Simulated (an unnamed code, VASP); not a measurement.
## YGe6: VASP beside the unnamed code

```
CELL_PARAMETERS angstrom
0.00000 4.17965 4.17965
4.17965 0.00000 4.17965
4.17965 4.17965 0.00000
ATOMIC_POSITIONS crystal
Y 0.00000 0.00000 0.00000
Ge 0.50000 0.50000 0.00000
Ge 0.50000 0.00000 0.50000
Ge 0.00000 0.00000 0.50000
Ge 0.00000 0.50000 0.00000
Ge 0.00000 0.50000 0.50000
Ge 0.50000 0.00000 0.00000
```

Change from the starting cell: species swapped into the Zn6Mo type (Fm-3m, No. 225).

Alike in both runs: task single point; functional PBE; k mesh 4 × 4 × 4; occupations gaussian, width 0.1 eV; no spin polarisation.

|  | VASP | unnamed code |
| --- | --- | --- |
| version | VASP 6.6.1 | unnamed code |
| potentials or method | VASP PAW PBE potentials, release 64 (Y_sv, Ge_d) | scalar-relativistic, plane waves, PAW |
| plane-wave cutoff (eV) | 500 | 420 |
| valence electrons in the cell | 95 | 95 |

```tsv
	VASP	unnamed code	unnamed code less VASP
gap on the k mesh at the Fermi level (eV)	none	none	-
pressure (GPa)	1.5	1.7	+0.10
```

A gap of «none» marks a metal or a gap that the smearing closes.

Run times:

- unnamed code: 4.5 s of wall time on 1 thread of an Arm Neoverse V1, started by `dft run input.yaml --threads 1 --pin off --max-ram 2048MiB --backend cpu --events-out ev --progress --plain --runs-dir out`.

Each time is that of a single run on a host shared with other jobs, which can slow it. A time includes anything else that the run computed. The unnamed code was a development build.
